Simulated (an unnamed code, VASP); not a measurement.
## One calculation of Rh, two programs

INCAR

```
PREC     = Accurate       # precision mode
ENCUT    = 520            # plane-wave cutoff, eV
EDIFF    = 1E-6           # SCF threshold, eV
ISMEAR   = 0              # smearing method
SIGMA    = 0.15           # smearing width, eV
LREAL    = F              # projectors in reciprocal space
LASPH    = T              # aspherical terms in the spheres
NELM     = 80             # most SCF steps
ALGO     = Fast           # electronic algorithm
ISIF     = 2              # what is computed and relaxed
LWAVE    = F              # write WAVECAR
LCHARG   = F              # write CHGCAR
GGA      = PS             # functional
NBANDS   = 38             # bands
```

KPOINTS

```
regular mesh
0
Gamma
  18 18 6
```

File POSCAR:

```
Rh
1.0
    2.9697432505      0.0000000000      0.0000000000
   -1.4848716253      2.2321851873      0.0000000000
    0.0000000000      0.0000000000      8.0877844121
Rh
4
Direct
    0.0000000000      0.0000000000      0.0000000000
    0.3333333333      0.6666666667      0.2500000000
    0.0000000000      0.0000000000      0.5000000000
    0.6666666667      0.3333333333      0.7500000000
```

Input for the unnamed code:

```yaml
crystal:
  lattice:
    - [2.9697432505, 0.0, 0.0]
    - [-1.4848716253, 2.2321851873, 0.0]
    - [0.0, 0.0, 8.0877844121]
  atoms:
    - { symbol: Rh, position: [0.0, 0.0, 0.0] }
    - { symbol: Rh, position: [0.3333333333, 0.6666666667, 0.25] }
    - { symbol: Rh, position: [0.0, 0.0, 0.5] }
    - { symbol: Rh, position: [0.6666666667, 0.3333333333, 0.75] }
basis:
  ecutwfc: 420
kpoints:
  mp_grid: { grid: [18, 18, 6] }
hamiltonian:
  xc: pbesol
  pseudopotentials: { kind: paw, paw: { folder: soft_1 } }
scf:
  occupations: { method: gaussian, width: 0.15 }
output:
  forces: true
  stress: true
  eigenvalues: true
```

Change from the starting cell: strain +e along x and -e along y +0.0733, strain +e along z and -e/2 along x and y -0.0733.

Alike in both runs: task single point; functional PBEsol; k mesh 18 × 18 × 6; occupations gaussian, width 0.15 eV; no spin polarisation.

|  | VASP | unnamed code |
| --- | --- | --- |
| version | VASP 6.6.1 | unnamed code |
| potentials or method | VASP PAW PBE potentials, release 64 (Rh_pv) | scalar-relativistic, plane waves, PAW |
| plane-wave cutoff (eV) | 520 | 420 |
| valence electrons in the cell | 60 | 68 |

The unnamed code gave:

* gap on the k mesh at the Fermi level (eV): none
* pressure (GPa): 10.0
* traceless stress, the component that is largest in VASP (GPa): -18.50
* rms of the force components (eV/Å): 0.300

Q: Estimate VASP's values.

A: gap on the k mesh at the Fermi level (eV): none; pressure (GPa): 10.0; traceless stress, the component that is largest in VASP (GPa): -18.56; rms of the force components (eV/Å): 0.301.

VASP's potentials were made for PBE, not for PBEsol, and the unnamed code warns of the same on its side. Atom by atom the forces differ by 0.001 eV/Å (rms over components). A gap of «none» marks a metal or a gap that the smearing closes. With one functional, cell and mesh, what is left measures potentials, basis and numerics. VASP's potentials hold 60 valence electrons a cell and the unnamed code's 68, so a difference there can come from the potentials and not from the codes.

Run times:

|  | unnamed code | VASP |
| --- | --- | --- |
| wall time | 25 s | not given |
| run on | 2 threads | 1 core |
| processor | Arm Neoverse V1 | AMD EPYC 9R45 (Zen 5) |
| launch command | `dft run input.yaml --threads 2 --pin off --max-ram 4096MiB --backend cpu --events-out ev --progress --plain --runs-dir out` | `mpirun -np 1 vasp_std > vasp.out` |

Each time is that of a single run on a shared host, so it is rough. A time includes anything else that the run computed. The unnamed code was a development build. These times show the scale of the cost.
